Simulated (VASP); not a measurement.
Here is a VASP 6.6.1 calculation.

INCAR

```
SYSTEM = Hf4Si4CO16
ALGO = Normal
EDIFF = 1E-6
ENCUT = 520
GGA = PE
GGA_COMPAT = .False.
ISIF = 2
ISMEAR = -1
LASPH = .True.
LCHARG = .True.
LELF = .True.
LREAL = .False.
LVHAR = .True.
LWAVE = .False.
NBANDS = 96
NELM = 120
PREC = Accurate
SIGMA = 0.01
```

The input KPOINTS:

```
k-points
0
Gamma
  1 1 1
  0 0 0
```

File POSCAR:

```
Hf4Si4CO16
1.0
    6.6465279200      0.0000000000      0.0000000000
    0.0000000000      6.6465279200      0.0000000000
    0.0000000000      0.0000000000      6.0147349600
Hf Si O C
4 4 16 1
Direct
   -0.0013069982     -0.0030691212     -0.0016820359
    0.5325220991      0.4675742038      0.5096395802
    0.0191894176      0.5073767899      0.2613790982
    0.4774220523     -0.0487147581      0.7737837213
    0.0111555990      0.4932616006      0.7511019239
    0.4957963074     -0.0536734374      0.2518533252
   -0.0217402231      0.0262824443      0.4829978410
    0.5133812783      0.4754107766      0.0180174190
   -0.0299007245      0.8228232945      0.3308854028
    0.4951541677      0.2618246731      0.8761579745
    0.1969422254      0.4848633811      0.5720920411
    0.6794064592     -0.0696291365      0.0676227635
    0.3076645468     -0.0722351588      0.0810067282
    0.8268199677      0.5531050263      0.5828694071
    0.0655757420      0.1869651365      0.2981384902
    0.5001284942      0.6336427155      0.8125277394
    0.3345077350      0.5137714068      0.1966434112
    0.7721986670      0.0113507384      0.6789999937
    0.0224888847      0.6746460790      0.9347494175
    0.5327009895      0.1530071057      0.4226856240
   -0.0106640641      0.2946985289      0.8984520575
    0.4962469186      0.7978033138      0.4598353907
    0.1662455967     -0.0145339042      0.6745959759
    0.7109761754      0.5082883937      0.1755224473
    0.7249270684      0.1718769580      0.5015524408
```

Potentials or basis: VASP PAW PBE potentials, release 64 (Hf_pv, Si, O, C).

Run with:

```console
$ cat potpaw_PBE.64/Hf_pv/POTCAR potpaw_PBE.64/Si/POTCAR potpaw_PBE.64/O/POTCAR potpaw_PBE.64/C/POTCAR > POTCAR
$ mpirun -np 1 vasp_gam > vasp.out
```

(1) Estimate the largest force.

(2) What does it give for the pressure?

Results:

(1) 3.731 eV/Å.

(2) 3.1 GPa.

Caveat: the k points lie up to 1.04 Å⁻¹ apart, too coarse for converged energies, forces and pressures.

Cost: the PBE single point behind this (25 atoms in its input) took 2 min on one MPI rank of Intel Xeon 8481C. The host was shared, so the time is rough.
